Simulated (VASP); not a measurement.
# Pb (Fm-3m) in VASP: single point with LDA

Aim: the single point of Pb with LDA.

Program: VASP 6.6.1. These are calculated values, not measurements. Logs are shortened: lines on timing, memory, paths and dates and some standing lists are left out, and cuts for length are marked.

## (1) The cell of the first run

Symmetry: Fm-3m, No. 225, cubic system. Conventional cell: a = 4.890 Å, b = 4.890 Å, c = 4.890 Å, α = 90.00°, β = 90.00°, γ = 90.00°. Pb (site symmetry m-3m) has 12 Pb at 3.46 Å within 4.5 Å.

## (2) Single point, LDA

Contents of INCAR:

```
PREC = Accurate ; ENCUT = 500
EDIFF = 1E-6 ; ISMEAR = -1
SIGMA = 0.1 ; LREAL = False
LASPH = True ; NELM = 120
ALGO = Normal ; ISIF = 2
LWAVE = False ; LCHARG = False
NBANDS = 36 ; GGA_COMPAT = False
```

Contents of KPOINTS:

```
regular mesh
0
Gamma
  5 5 5
```

Contents of POSCAR:

```
Pb
1.0
    4.8895189002      0.0000000000      0.0000000000
    0.0000000000      4.8895189002      0.0000000000
    0.0000000000      0.0000000000      4.8895189002
Pb
4
Direct
    0.0000000000      0.0000000000      0.0000000000
    0.0000000000      0.5000000000      0.5000000000
    0.5000000000      0.0000000000      0.5000000000
    0.5000000000      0.5000000000      0.0000000000
```

Potentials or basis: VASP PAW LDA potentials, release 64 (Pb_d).

Command:

```sh
> cat potpaw_LDA.64/Pb_d/POTCAR > POTCAR
> mpirun -np 1 vasp_std > vasp.out
```

OUTCAR:

```text
PREC = Accurate
   ENCUT = 500
   EDIFF = 1E-6
   ISMEAR = -1
   LREAL = False
   LASPH = True
   NELM = 120
   ISIF = 2

 ion  position               nearest neighbor table
   1  0.000  0.000  0.000-   2 3.46   3 3.46   4 3.46   2 3.46   3 3.46   2 3.46   4 3.46   2 3.46
                             3 3.46   4 3.46   3 3.46   4 3.46
   2  0.000  0.500  0.500-   1 3.46   3 3.46   4 3.46   1 3.46   4 3.46   1 3.46   3 3.46   1 3.46
                             3 3.46   4 3.46   4 3.46   3 3.46
   3  0.500  0.000  0.500-   1 3.46   2 3.46   4 3.46   1 3.46   4 3.46   2 3.46   4 3.46   4 3.46
                             1 3.46   2 3.46   1 3.46   2 3.46
   4  0.500  0.500  0.000-   1 3.46   2 3.46   3 3.46   2 3.46   3 3.46   1 3.46   3 3.46   3 3.46
                             1 3.46   2 3.46   2 3.46   1 3.46

  LATTYP: Found a simple cubic cell.
 ALAT       =     4.8895189002

  Lattice vectors:

 A1 = (   4.8895189002,   0.0000000000,   0.0000000000)
 A2 = (   0.0000000000,   4.8895189002,   0.0000000000)
 A3 = (   0.0000000000,   0.0000000000,   4.8895189002)

Analysis of symmetry for initial positions (statically):
=====================================================================
 Subroutine PRICEL returns following result:

  LATTYP: Found a face centered cubic cell.
 ALAT       =     4.8895189002

  Lattice vectors:

 A1 = (   2.4447594501,  -2.4447594501,   0.0000000000)
 A2 = (   2.4447594501,   0.0000000000,   2.4447594501)
 A3 = (   0.0000000000,  -2.4447594501,   2.4447594501)

   4 primitive cells build up your supercell.

 Routine SETGRP: Setting up the symmetry group for a
 simple cubic supercell.

 Subroutine GETGRP returns: Found 48 space group operations
 (whereof 48 operations were pure point group operations)
 out of a pool of 48 trial point group operations.

The static configuration has the point symmetry O_h .

Analysis of symmetry for dynamics (positions and initial velocities):
=====================================================================
 Subroutine PRICEL returns following result:

  LATTYP: Found a face centered cubic cell.
 ALAT       =     4.8895189002

  Lattice vectors:

 A1 = (   2.4447594501,  -2.4447594501,   0.0000000000)
 A2 = (   2.4447594501,   0.0000000000,   2.4447594501)
 A3 = (   0.0000000000,  -2.4447594501,   2.4447594501)

   4 primitive cells build up your supercell.

 Routine SETGRP: Setting up the symmetry group for a
 simple cubic supercell.

 Subroutine GETGRP returns: Found 48 space group operations
 (whereof 48 operations were pure point group operations)
 out of a pool of 48 trial point group operations.

The dynamic configuration has the point symmetry O_h .

 Subroutine INISYM returns: Found 48 space group operations
 (whereof 48 operations are pure point group operations),
 and found     4 'primitive' translations

----------------------------------------------------------------------------------------

                                     Primitive cell

  volume of cell :      29.2239

  direct lattice vectors                    reciprocal lattice vectors
     2.444759450 -2.444759450  0.000000000     0.204519099 -0.204519099 -0.204519099
     2.444759450  0.000000000  2.444759450     0.204519099  0.204519099  0.204519099
     0.000000000 -2.444759450  2.444759450    -0.204519099 -0.204519099  0.204519099

  length of vectors
     3.457411971  3.457411971  3.457411971     0.354237471  0.354237471  0.354237471

  position of ions in fractional coordinates (direct lattice)
     0.000000000  0.000000000  0.000000000

  ion indices of the primitive-cell ions
   primitive index   ion index
                 1           1

----------------------------------------------------------------------------------------

 KPOINTS: regular mesh

Automatic generation of k-mesh.
 Grid dimensions read from file:
 generate k-points for:    5    5    5

 Generating k-lattice:

  Cartesian coordinates                     Fractional coordinates (reciprocal lattice)
     0.040903820  0.000000000  0.000000000     0.200000000  0.000000000  0.000000000
     0.000000000  0.040903820  0.000000000     0.000000000  0.200000000  0.000000000
     0.000000000  0.000000000  0.040903820     0.000000000  0.000000000  0.200000000

  Length of vectors
     0.040903820  0.040903820  0.040903820

  Shift w.r.t. Gamma in fractional coordinates (k-lattice)
     0.000000000  0.000000000  0.000000000

 Subroutine IBZKPT returns following result:
 ===========================================

 Found     10 irreducible k-points:

 Following reciprocal coordinates:
            Coordinates               Weight
  0.000000  0.000000  0.000000      1.000000
  0.200000  0.000000  0.000000      6.000000
  0.400000  0.000000  0.000000      6.000000
  0.200000  0.200000  0.000000     12.000000
  0.400000  0.200000  0.000000     24.000000
  0.400000  0.400000  0.000000     12.000000
  0.200000  0.200000  0.200000      8.000000
  0.400000  0.200000  0.200000     24.000000
  0.400000  0.400000  0.200000     24.000000
  0.400000  0.400000  0.400000      8.000000
   k-points           NKPTS =     10   k-points in BZ     NKDIM =     10   number of bands    NBANDS=     36
   number of dos      NEDOS =    301   number of ions     NIONS =      4
   total plane-waves  NPLWV =  46656
   dimension x,y,z NGX =    36 NGY =   36 NGZ =   36
   dimension x,y,z NGXF=    72 NGYF=   72 NGZF=   72
   ions per type =               4
   NGX,Y,Z   is equivalent  to a cutoff of  12.24, 12.24, 12.24 a.u.
   NGXF,Y,Z  is equivalent  to a cutoff of  24.48, 24.48, 24.48 a.u.
 SYSTEM =  unknown system
   PREC   = accura    normal or accurate (medium, high low for compatibility)
   ISTART =      0    job   : 0-new  1-cont  2-samecut
   ICHARG =      2    charge: 1-file 2-atom 10-const
   ISPIN  =      1    spin polarized calculation?
   LNONCOLLINEAR =      F non collinear calculations
   LSORBIT =      F    spin-orbit coupling
   LASPH  =      T    aspherical Exc in radial PAW
   ENCUT  =  500.0 eV  36.75 Ry    6.06 a.u.   8.91  8.91  8.91*2*pi/ulx,y,z
   NELM   =    120;   NELMIN=  2; NELMDL= -5     # of ELM steps
   EDIFF  = 0.1E-05   stopping-criterion for ELM
   LREAL  =      F    real-space projection
   EDIFFG = 0.1E-04   stopping-criterion for IOM
   NSW    =      0    number of steps for IOM
   IBRION =     -1    ionic relax: 0-MD 1-quasi-New 2-CG
   NFREE  =      0    steps in history (QN), initial steepest desc. (CG)
   ISIF   =      2    stress and relaxation
   ISYM   =      2    0-nonsym 1-usesym 2-fastsym
   POTIM  = 0.5000    time-step for ionic-motion
   TEBEG  =    0.0;   TEEND  =   0.0 temperature during run
   PSTRESS=    0.0 pullay stress
   NELECT =      56.0000    total number of electrons
   NUPDOWN=      -1.0000    fix difference up-down
   EMIN   =  10.00;   EMAX   =-10.00  energy-range for DOS
   EFERMI =   0.00;   METHOD = LEGACY
   ISMEAR =    -1;   SIGMA  =   0.10  broadening in eV -4-tet -1-fermi 0-gaus
   EFERMI_NEDOS =   21; number of points for ismear=-14 and -15
   IALGO  =     38    algorithm
   IMIX   =      4    mixing-type and parameters
     AMIX     =   0.40;   BMIX     =  1.00
     AMIX_MAG =   1.60;   BMIX_MAG =  1.00
  volume/ion in A,a.u.               =      29.22       197.21
  Fermi-wavevector in a.u.,A,eV,Ry     =   1.280967  2.420677 22.325490  1.640877
  Thomas-Fermi vector in A             =   2.413364
   LORBIT       =      0    0 simple, 1 ext, 2 COOP (PROOUT), +10 PAW based schemes
   GGA     = CA    functional components
   LHFCALC =     F    Hartree Fock is set to
   AEXX    =    0.0000 exact exchange contribution
   IVDW    =     0    specifies the selected vdW correction
   LEPSILON=     F    determine dielectric tensor
   LRPA    =     F    only Hartree local field effects (RPA)
 non-spin polarized calculation
  energy-cutoff  :      500.00
  volume of cell :      116.90
 maximum number of plane-waves:      2986
 NGX is ok and might be reduce to    36

 number of electron      56.0000002 magnetization

 Free energy of the ion-electron system (eV)
  ---------------------------------------------------
  ext. energy  EPLUGINS =         0.00000000
  ---------------------------------------------------
  free energy    TOTEN  =       -16.97996001 eV

  energy without entropy =      -16.86283121  energy(sigma->0) =      -16.92139561

 E-fermi :   7.6981     XC(G=0): -10.6322

 val. band max:        7.6266977941   @ k =   0.4000   0.2000   0.0000
 cond. band min:       7.7068916375   @ k =   0.4000   0.4000   0.0000
 fundamental gap:      0.0801938434
 Fermi energy:         7.6980755864

 k-point     1 :       0.0000    0.0000    0.0000
  band No.  band energies     occupation
      1      -9.7908      2.00000
      2      -9.7908      2.00000
      3      -9.7908      2.00000
      4      -9.6923      2.00000
      5      -9.6923      2.00000
      6      -9.6923      2.00000
[... 28 lines left out ...]
     35      13.0117      0.00000
     36      13.0117      0.00000

 k-point     2 :       0.2000    0.0000    0.0000
  band No.  band energies     occupation
      1      -9.7732      2.00000
      2      -9.7447      2.00000
      3      -9.7447      2.00000
      4      -9.6650      2.00000
      5      -9.6639      2.00000
      6      -9.6639      2.00000
[... 28 lines left out ...]
     35      13.6708      0.00000
     36      14.0400      0.00000

 k-point     3 :       0.4000    0.0000    0.0000
  band No.  band energies     occupation
      1      -9.7269      2.00000
      2      -9.6693      2.00000
      3      -9.6196      2.00000
      4      -9.6196      2.00000
      5      -9.6055      2.00000
      6      -9.6055      2.00000
[... 28 lines left out ...]
     35      12.2901      0.00000
     36      12.2901      0.00000
[... 196 lines left out ...]
 k-point     9 :       0.4000    0.4000    0.2000
  band No.  band energies     occupation
      1      -9.6363      2.00000
      2      -9.6174      2.00000
      3      -9.6174      2.00000
      4      -9.6143      2.00000
      5      -9.5862      2.00000
      6      -9.5862      2.00000
[... 28 lines left out ...]
     35      12.0370      0.00000
     36      13.9008      0.00000

 k-point    10 :       0.4000    0.4000    0.4000
  band No.  band energies     occupation
      1      -9.6375      2.00000
      2      -9.6318      2.00000
      3      -9.6318      2.00000
      4      -9.6318      2.00000
      5      -9.5899      2.00000
      6      -9.5899      2.00000
[... 28 lines left out ...]
     35      13.3075      0.00000
     36      13.3075      0.00000

------------------------ aborting loop because EDIFF is reached ----------------------------------------

  FORCE on cell =-STRESS in cart. coord.  units (eV):
  Direction    XX          YY          ZZ          XY          YZ          ZX
  --------------------------------------------------------------------------------------
  -------------------------------------------------------------------------------------
  Total       -0.0093017     -0.0093017     -0.0093017     -0.0000000     -0.0000000      0.0000000
  in kB       -0.1274891     -0.1274891     -0.1274891     -0.0000000     -0.0000000      0.0000000
  external PRESSURE =      -0.1274891 kB  Pullay stress =       0.0000000 kB

 VOLUME and BASIS-vectors are now :
 -----------------------------------------------------------------------------
  energy-cutoff  :      500.00
  volume of cell :      116.90
      direct lattice vectors                 reciprocal lattice vectors
     4.889518900  0.000000000  0.000000000     0.204519099  0.000000000  0.000000000
     0.000000000  4.889518900  0.000000000     0.000000000  0.204519099  0.000000000
     0.000000000  0.000000000  4.889518900     0.000000000  0.000000000  0.204519099

 POSITION                                       TOTAL-FORCE (eV/Angst)
 -----------------------------------------------------------------------------------
      0.00000      0.00000      0.00000        -0.000000      0.000000     -0.000000
      0.00000      2.44476      2.44476         0.000000     -0.000000      0.000000
      2.44476      0.00000      2.44476         0.000000      0.000000     -0.000000
      2.44476      2.44476      0.00000         0.000000     -0.000000      0.000000
 -----------------------------------------------------------------------------------
    total drift:                                0.000000      0.000000      0.000000

  FREE ENERGIE OF THE ION-ELECTRON SYSTEM (eV)
  ---------------------------------------------------
  free  energy   TOTEN  =       -16.9799600089 eV

  energy  without entropy=      -16.8628312102  energy(sigma->0) =      -16.92139561
```

Wall time 25 s (1 thread of Intel Xeon 8481C, shared host); peak memory 0.18 GiB.

Results:

* Free energy: -16.9800 eV
* Pressure: 0.0 GPa
* Band gap on the k mesh: zero (bands 28 and 29 overlap by 1.86 eV)

Levels at points of the mesh, in eV from the Fermi level:
| k point | band 24 | band 25 | band 26 | band 27 | band 28 | band 29 | band 30 | band 31 | band 32 | band 33 |
| --- | --- | --- | --- | --- | --- | --- | --- | --- | --- | --- |
| (0.00, 0.00, 0.00) | -6.95 | -3.69 | -3.69 | -3.69 | 1.79 | 1.79 | 1.79 | 1.79 | 1.79 | 1.79 |

Caveat: spin-orbit coupling is left out, which moves the levels of the heavy elements.

The gap in the log of VASP goes by the Fermi energy; the results here count the filled bands.